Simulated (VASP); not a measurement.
# PrScO (P4/mmm) in VASP: further runs

The runs below take PrScO through relaxation of cell and atoms, with PBE.

All numbers are computed with VASP 6.6.1; they aren't measurements. Logs are shortened: lines on timing, memory, paths and dates and some standing lists are left out, and cuts for length are marked.

## Step 1: The cell of the first run

The structure is tetragonal, space group P4/mmm (No. 123). Conventional cell: a = 3.719 Å, b = 3.719 Å, c = 4.222 Å, α = 90.00°, β = 90.00°, γ = 90.00°. Within 3.5 Å of Pr (site symmetry 4/mmm) lie 4 O at 2.63 Å and 8 Sc at 3.37 Å. Within 2.8 Å of Sc (site symmetry 4/mmm) lie 2 O at 2.11 Å. Within 2.8 Å of O (site symmetry 4/mmm) lie 2 Sc at 2.11 Å and 4 Pr at 2.63 Å.

## Step 2: Relaxation of cell and atoms, PBE

File INCAR:

```
SYSTEM = PrScO
PREC = Accurate
ENCUT = 600
EDIFF = 1E-7
ISMEAR = 0
SIGMA = 0.1
LREAL = .False.
LASPH = .True.
NELM = 200
ALGO = Normal
ISIF = 3
LWAVE = .False.
LCHARG = .False.
GGA = PE
IBRION = 2
NSW = 80
EDIFFG = -0.001
GGA_COMPAT = .False.
NELMIN = 4
LMAXMIX = 6
```

File KPOINTS:

```
Automatic mesh
0
Gamma
  10 10 8
  0 0 0
```

File POSCAR:

```
PrScO
1.0
    3.7187184948      0.0000000000      0.0000000000
    0.0000000000      3.7187184948      0.0000000000
    0.0000000000      0.0000000000      4.2220819281
Pr Sc O
1 1 1
Direct
    0.0000000000      0.0000000000      0.5000000000
    0.5000000000      0.5000000000      0.0000000000
    0.5000000000      0.5000000000      0.5000000000
```

Potentials or basis: VASP PAW PBE potentials, release 64 (Pr_3, Sc_sv, O), 4f in core.

On the command line:

```console
> cat potpaw_PBE.64/Pr_3/POTCAR potpaw_PBE.64/Sc_sv/POTCAR potpaw_PBE.64/O/POTCAR > POTCAR
> mpirun -np 1 vasp_std > vasp.out
```

OUTCAR:

```text
SYSTEM = PrScO
   PREC = Accurate
   ENCUT = 600
   EDIFF = 1E-7
   ISMEAR = 0
   LREAL = .False.
   LASPH = .True.
   NELM = 200
   ISIF = 3
   GGA = PE
   IBRION = 2
   NSW = 80
   EDIFFG = -0.001
   NELMIN = 4

 ion  position               nearest neighbor table
   1  0.000  0.000  0.500-   3 2.63   3 2.63   3 2.63   3 2.63   2 3.37   2 3.37   2 3.37   2 3.37
                             2 3.37   2 3.37   2 3.37   2 3.37
   2  0.500  0.500  0.000-   3 2.11   3 2.11   1 3.37   1 3.37   1 3.37   1 3.37   1 3.37   1 3.37
                             1 3.37   1 3.37
   3  0.500  0.500  0.500-   2 2.11   2 2.11   1 2.63   1 2.63   1 2.63   1 2.63

  LATTYP: Found a simple tetragonal cell.
 ALAT       =     3.7187184948
 C/A-ratio  =     1.1353593809

  Lattice vectors:

 A1 = (   3.7187184948,   0.0000000000,   0.0000000000)
 A2 = (   0.0000000000,   3.7187184948,   0.0000000000)
 A3 = (   0.0000000000,   0.0000000000,   4.2220819281)

Analysis of symmetry for initial positions (statically):
=====================================================================
 Subroutine PRICEL returns:
 Original cell was already a primitive cell.

 Routine SETGRP: Setting up the symmetry group for a
 simple tetragonal supercell.

 Subroutine GETGRP returns: Found 16 space group operations
 (whereof 16 operations were pure point group operations)
 out of a pool of 16 trial point group operations.

The static configuration has the point symmetry D_4h.

Analysis of symmetry for dynamics (positions and initial velocities):
=====================================================================
 Subroutine PRICEL returns:
 Original cell was already a primitive cell.

 Routine SETGRP: Setting up the symmetry group for a
 simple tetragonal supercell.

 Subroutine GETGRP returns: Found 16 space group operations
 (whereof 16 operations were pure point group operations)
 out of a pool of 16 trial point group operations.

The dynamic configuration has the point symmetry D_4h.

 Subroutine INISYM returns: Found 16 space group operations
 (whereof 16 operations are pure point group operations),
 and found     1 'primitive' translations

----------------------------------------------------------------------------------------

                                     Primitive cell

  volume of cell :      58.3866

  direct lattice vectors                    reciprocal lattice vectors
     3.718718495  0.000000000  0.000000000     0.268909841  0.000000000  0.000000000
     0.000000000  3.718718495  0.000000000     0.000000000  0.268909841  0.000000000
     0.000000000  0.000000000  4.222081928     0.000000000  0.000000000  0.236849975

  length of vectors
     3.718718495  3.718718495  4.222081928     0.268909841  0.268909841  0.236849975

  position of ions in fractional coordinates (direct lattice)
     0.000000000  0.000000000  0.500000000
     0.500000000  0.500000000  0.000000000
     0.500000000  0.500000000  0.500000000

  ion indices of the primitive-cell ions
   primitive index   ion index
                 1           1
                 2           2
                 3           3

----------------------------------------------------------------------------------------

 KPOINTS: Automatic mesh

Automatic generation of k-mesh.
 Grid dimensions read from file:
 generate k-points for:   10   10    8

 Generating k-lattice:

  Cartesian coordinates                     Fractional coordinates (reciprocal lattice)
     0.026890984  0.000000000  0.000000000     0.100000000  0.000000000  0.000000000
     0.000000000  0.026890984  0.000000000     0.000000000  0.100000000  0.000000000
     0.000000000  0.000000000  0.029606247     0.000000000  0.000000000  0.125000000

  Length of vectors
     0.026890984  0.026890984  0.029606247

  Shift w.r.t. Gamma in fractional coordinates (k-lattice)
     0.000000000  0.000000000  0.000000000

 Subroutine IBZKPT returns following result:
 ===========================================

 Found    105 irreducible k-points:

 Following reciprocal coordinates:
            Coordinates               Weight
  0.000000  0.000000  0.000000      1.000000
  0.100000  0.000000  0.000000      4.000000
  0.200000  0.000000  0.000000      4.000000
  0.300000  0.000000  0.000000      4.000000
  0.400000  0.000000  0.000000      4.000000
  0.500000  0.000000  0.000000      2.000000
[... 16 lines left out ...]
  0.100000  0.000000  0.125000      8.000000
  0.200000  0.000000  0.125000      8.000000
 [... further k-points ...]
   k-points           NKPTS =    105   k-points in BZ     NKDIM =    105   number of bands    NBANDS=     18
   number of dos      NEDOS =    301   number of ions     NIONS =      3
   total plane-waves  NPLWV =  32400
   dimension x,y,z NGX =    30 NGY =   30 NGZ =   36
   dimension x,y,z NGXF=    60 NGYF=   60 NGZF=   72
   ions per type =               1   1   1
   NGX,Y,Z   is equivalent  to a cutoff of  13.41, 13.41, 14.18 a.u.
   NGXF,Y,Z  is equivalent  to a cutoff of  26.82, 26.82, 28.35 a.u.
 SYSTEM =  PrScO
   PREC   = accura    normal or accurate (medium, high low for compatibility)
   ISTART =      0    job   : 0-new  1-cont  2-samecut
   ICHARG =      2    charge: 1-file 2-atom 10-const
   ISPIN  =      1    spin polarized calculation?
   LNONCOLLINEAR =      F non collinear calculations
   LSORBIT =      F    spin-orbit coupling
   LASPH  =      T    aspherical Exc in radial PAW
   ENCUT  =  600.0 eV  44.10 Ry    6.64 a.u.   7.43  7.43  8.43*2*pi/ulx,y,z
   NELM   =    200;   NELMIN=  4; NELMDL= -5     # of ELM steps
   EDIFF  = 0.1E-06   stopping-criterion for ELM
   LREAL  =      F    real-space projection
   EDIFFG = -.1E-02   stopping-criterion for IOM
   NSW    =     80    number of steps for IOM
   IBRION =      2    ionic relax: 0-MD 1-quasi-New 2-CG
   NFREE  =      1    steps in history (QN), initial steepest desc. (CG)
   ISIF   =      3    stress and relaxation
   ISYM   =      2    0-nonsym 1-usesym 2-fastsym
   POTIM  = 0.5000    time-step for ionic-motion
   TEBEG  =    0.0;   TEEND  =   0.0 temperature during run
   PSTRESS=    0.0 pullay stress
   NELECT =      28.0000    total number of electrons
   NUPDOWN=      -1.0000    fix difference up-down
   EMIN   =  10.00;   EMAX   =-10.00  energy-range for DOS
   EFERMI =   0.00;   METHOD = LEGACY
   ISMEAR =     0;   SIGMA  =   0.10  broadening in eV -4-tet -1-fermi 0-gaus
   EFERMI_NEDOS =   21; number of points for ismear=-14 and -15
   IALGO  =     38    algorithm
   IMIX   =      4    mixing-type and parameters
     AMIX     =   0.40;   BMIX     =  1.00
     AMIX_MAG =   1.60;   BMIX_MAG =  1.00
  volume/ion in A,a.u.               =      19.46       131.34
  Fermi-wavevector in a.u.,A,eV,Ry     =   1.281415  2.421523 22.341093  1.642024
  Thomas-Fermi vector in A             =   2.413786
   LORBIT       =      0    0 simple, 1 ext, 2 COOP (PROOUT), +10 PAW based schemes
   GGA     = PE    functional components
   LHFCALC =     F    Hartree Fock is set to
   AEXX    =    0.0000 exact exchange contribution
   IVDW    =     0    specifies the selected vdW correction
   LEPSILON=     F    determine dielectric tensor
   LRPA    =     F    only Hartree local field effects (RPA)
 conjugate gradient relaxation of ions
 non-spin polarized calculation
 Gauss-broadening in eV      SIGMA  =   0.10
  energy-cutoff  :      600.00
  volume of cell :       58.39
 maximum number of plane-waves:      1985
 NGX is ok and might be reduce to    30
   NGX = 15   NGY = 15   NGZ = 17

--------------------------------------- Ionic step        1  -------------------------------------------

 number of electron      27.9999997 magnetization

 Free energy of the ion-electron system (eV)
  ---------------------------------------------------
  ext. energy  EPLUGINS =         0.00000000
  ---------------------------------------------------
  free energy    TOTEN  =       -21.88041923 eV

  energy without entropy =      -21.87530371  energy(sigma->0) =      -21.87786147

------------------------ aborting loop because EDIFF is reached ----------------------------------------

  FORCE on cell =-STRESS in cart. coord.  units (eV):
  Direction    XX          YY          ZZ          XY          YZ          ZX
  --------------------------------------------------------------------------------------
  -------------------------------------------------------------------------------------
  Total       -0.0101331     -0.0101331      0.3145589      0.0000000      0.0000000     -0.0000000
  in kB       -0.2780611     -0.2780611      8.6317600      0.0000000      0.0000000     -0.0000000
  external PRESSURE =       2.6918793 kB  Pullay stress =       0.0000000 kB

 VOLUME and BASIS-vectors are now :
 -----------------------------------------------------------------------------
  energy-cutoff  :      600.00
  volume of cell :       58.39
      direct lattice vectors                 reciprocal lattice vectors
     3.718718495  0.000000000  0.000000000     0.268909841  0.000000000  0.000000000
     0.000000000  3.718718495  0.000000000     0.000000000  0.268909841  0.000000000
     0.000000000  0.000000000  4.222081928     0.000000000  0.000000000  0.236849975
[... 112 lines left out ...]
 POSITION                                       TOTAL-FORCE (eV/Angst)
 -----------------------------------------------------------------------------------
      0.00000      0.00000      2.11897        -0.000000     -0.000000      0.000000
      1.85720      1.85720      4.23794         0.000000      0.000000      0.000000
      1.85720      1.85720      2.11897        -0.000000     -0.000000      0.000000
 -----------------------------------------------------------------------------------
    total drift:                                0.000000      0.000000      0.000000

  FREE ENERGIE OF THE ION-ELECTRON SYSTEM (eV)
  ---------------------------------------------------
  free  energy   TOTEN  =       -21.8810252949 eV

  energy  without entropy=      -21.8756335389  energy(sigma->0) =      -21.87832942

--------------------------------------- Ionic step        5  -------------------------------------------

 number of electron      27.9999997 magnetization

 Free energy of the ion-electron system (eV)
  ---------------------------------------------------
  ext. energy  EPLUGINS =         0.00000000
  ---------------------------------------------------
  free energy    TOTEN  =       -21.88102620 eV

  energy without entropy =      -21.87562486  energy(sigma->0) =      -21.87832553

 E-fermi :   4.9105     XC(G=0): -10.5454

 val. band max:        4.8734828468   @ k =   0.5000   0.2000   0.3750
 cond. band min:       4.9293075239   @ k =   0.1000   0.1000   0.5000
 fundamental gap:      0.0558246771
 Fermi energy:         4.9105099288

 k-point     1 :       0.0000    0.0000    0.0000
  band No.  band energies     occupation
      1     -44.6757      2.00000
      2     -31.4130      2.00000
      3     -23.4053      2.00000
      4     -23.2970      2.00000
      5     -23.2970      2.00000
      6     -14.6353      2.00000
[... 10 lines left out ...]
     17       6.7498      0.00000
     18       6.8471      0.00000
[... 463 lines left out ...]
 k-point    24 :       0.2000    0.0000    0.1250
  band No.  band energies     occupation
      1     -44.6741      2.00000
      2     -31.3936      2.00000
      3     -23.4211      2.00000
      4     -23.3154      2.00000
      5     -23.2941      2.00000
      6     -15.0413      2.00000
[... 10 lines left out ...]
     17       6.8778      0.00000
     18       7.1199      0.00000

 [... further k-points ...]

------------------------ aborting loop because EDIFF is reached ----------------------------------------

  FORCE on cell =-STRESS in cart. coord.  units (eV):
  Direction    XX          YY          ZZ          XY          YZ          ZX
  --------------------------------------------------------------------------------------
  -------------------------------------------------------------------------------------
  Total        0.0003907      0.0003907      0.0028024      0.0000000     -0.0000000      0.0000000
  in kB        0.0107084      0.0107084      0.0768052      0.0000000     -0.0000000      0.0000000
  external PRESSURE =       0.0327407 kB  Pullay stress =       0.0000000 kB

 VOLUME and BASIS-vectors are now :
 -----------------------------------------------------------------------------
  energy-cutoff  :      600.00
  volume of cell :       58.46
      direct lattice vectors                 reciprocal lattice vectors
     3.713960973 -0.000000000  0.000000000     0.269254310 -0.000000000 -0.000000000
    -0.000000000  3.713960973 -0.000000000     0.000000000  0.269254310 -0.000000000
     0.000000000  0.000000000  4.238122218    -0.000000000  0.000000000  0.235953554

 POSITION                                       TOTAL-FORCE (eV/Angst)
 -----------------------------------------------------------------------------------
      0.00000      0.00000      2.11906         0.000000      0.000000      0.000000
      1.85698      1.85698     -0.00000        -0.000000     -0.000000      0.000000
      1.85698      1.85698      2.11906         0.000000      0.000000      0.000000
 -----------------------------------------------------------------------------------
    total drift:                                0.000000      0.000000      0.000000

  FREE ENERGIE OF THE ION-ELECTRON SYSTEM (eV)
  ---------------------------------------------------
  free  energy   TOTEN  =       -21.8810261967 eV

  energy  without entropy=      -21.8756248564  energy(sigma->0) =      -21.87832553

 reached required accuracy - stopping structural energy minimisation
```

It took 5.8 min on 1 thread of Intel Xeon Platinum 8488C (Sapphire Rapids), shared host; peak memory 0.3 GiB.

What came out:

```yaml
Free_energy: -21.8810 eV
Relaxed_volume: 19.49 Å³/atom
Relaxed_cell: a = 3.714 Å, b = 3.714 Å, c = 4.238 Å, α = 90.00°, β = 90.00°, γ = 90.00°
Space_group_after_relaxing_to_0.1_Å: P4/mmm (No. 123)
Energy_gained_by_relaxing: 0.2 meV/atom
Ionic_steps: 5
Pressure_after_relaxing: 0.0 GPa
Band_gap_on_the_k_mesh: zero (bands 14 and 15 overlap by 1.41 eV)
```

The path:
```tsv
step	energy change (eV)	largest force (eV/Å)	pressure (GPa)	volume (Å³)
1	0.0000	0.0000	0.27	58.39
2	-0.0004	0.0000	-0.33	58.66
3	-0.0005	0.0000	-0.13	58.57
4	-0.0006	0.0000	-0.01	58.47
5	-0.0006	0.0000	0.00	58.46
```

Final structure:
```xyz
3
Lattice="3.7140 0.0000 0.0000 0.0000 3.7140 0.0000 0.0000 0.0000 4.2381" Properties=species:S:1:pos:R:3 pbc="T T T"
Pr    0.0000    0.0000    2.1191
Sc    1.8570    1.8570    0.0000
O     1.8570    1.8570    2.1191
```

Caveat: spin-orbit coupling is left out, which moves the levels of the heavy elements; the 4f electrons are frozen in the core, so they carry no moment and show no levels; the run has no spin polarisation. With open d or f shells a metallic result of PBE can be an artefact of self-interaction; +U or a hybrid may open a gap.

## Step 3: Relaxation of cell and atoms, PBE

This run uses another cell than the first one, of 19.52 Å³/atom.

File INCAR:

```
ALGO     = Normal         # electronic algorithm
EDIFF    = 1E-7           # SCF threshold, eV
EDIFFG   = -0.01          # ionic threshold
ENCUT    = 600            # plane-wave cutoff, eV
GGA      = PE             # functional
GGA_COMPAT= False        
IBRION   = 2              # ionic algorithm
ISIF     = 3              # what is computed and relaxed
ISMEAR   = 0              # smearing method
LASPH    = True           # aspherical terms in the spheres
LCHARG   = False          # write CHGCAR
LMAXMIX  = 6              # l up to which the mixer works
LREAL    = False          # projectors in reciprocal space
LWAVE    = False          # write WAVECAR
NELM     = 200            # most SCF steps
NELMIN   = 4            
NSW      = 100            # ionic steps
PREC     = Accurate       # precision mode
SIGMA    = 0.1            # smearing width, eV
```

File KPOINTS:

```
k-points
0
Gamma
  10 10 8
```

File POSCAR:

```
PrScO
1.0
    3.7150814999      0.0000000000      0.0000000000
    0.0000000000      3.7150814999      0.0000000000
    0.0000000000      0.0000000000      4.2435956221
Pr Sc O
1 1 1
Direct
    0.0000000000      0.0000000000      0.5000000000
    0.5000000000      0.5000000000      0.0000000000
    0.5000000000      0.5000000000      0.5000000000
```

Potentials or basis: VASP PAW PBE potentials, release 64 (Pr_3, Sc_sv, O), 4f in core.

On the command line:

```console
> cat potpaw_PBE.64/Pr_3/POTCAR potpaw_PBE.64/Sc_sv/POTCAR potpaw_PBE.64/O/POTCAR > POTCAR
> mpirun -np 1 vasp_std > vasp.out
```

Wall time 3.9 min (1 thread of Intel Xeon Platinum 8488C (Sapphire Rapids), shared host); peak memory 0.3 GiB.

It converged, with:

* Free energy: -21.8812 eV
* Relaxed volume: 19.48 Å³/atom
* Relaxed cell: a = 3.714 Å, b = 3.714 Å, c = 4.238 Å, α = 90.00°, β = 90.00°, γ = 90.00°
* Space group after relaxing (to 0.1 Å): P4/mmm (No. 123)
* Energy gained by relaxing: 0.0 meV/atom
* Ionic steps: 3
* Pressure after relaxing: 0.0 GPa
* Band gap on the k mesh: zero (bands 14 and 15 overlap by 1.41 eV)

Final structure:
```
Pr Sc O
1.0
     3.71353    0.00000    0.00000
     0.00000    3.71353    0.00000
     0.00000    0.00000    4.23849
Pr Sc O
1 1 1
Direct
  0.00000 0.00000 0.50000
  0.50000 0.50000 0.00000
  0.50000 0.50000 0.50000
```

Levels at points of the mesh, in eV from the Fermi level:
```csv
k point,band 10,band 11,band 12,band 13,band 14,band 15,band 16,band 17,band 18
"(0.00, 0.00, 0.00)",-4.48,-4.34,-4.34,-3.53,-1.78,1.02,1.02,1.84,1.94
"(0.50, 0.00, 0.00)",-6.00,-5.52,-4.73,-1.15,-0.47,1.09,1.72,1.96,1.98
"(0.50, 0.50, 0.00)",-4.40,-4.37,-4.37,-1.44,-0.82,-0.82,2.42,2.89,2.89
"(0.00, 0.00, 0.50)",-6.17,-4.64,-4.64,-1.52,-0.56,0.25,1.73,2.12,2.12
"(0.50, 0.00, 0.50)",-6.44,-6.26,-5.82,-1.81,0.46,1.18,1.70,2.92,3.07
"(0.50, 0.50, 0.50)",-6.09,-4.67,-4.67,-0.99,-0.99,0.48,2.47,2.47,3.02
```

Caveat: spin-orbit coupling is left out, which moves the levels of the heavy elements; the 4f electrons are frozen in the core, so they carry no moment and show no levels; the run has no spin polarisation. With open d or f shells a metallic result of PBE can be an artefact of self-interaction; +U or a hybrid may open a gap.

The gap in the log of VASP goes by the Fermi energy; the results here count the filled bands.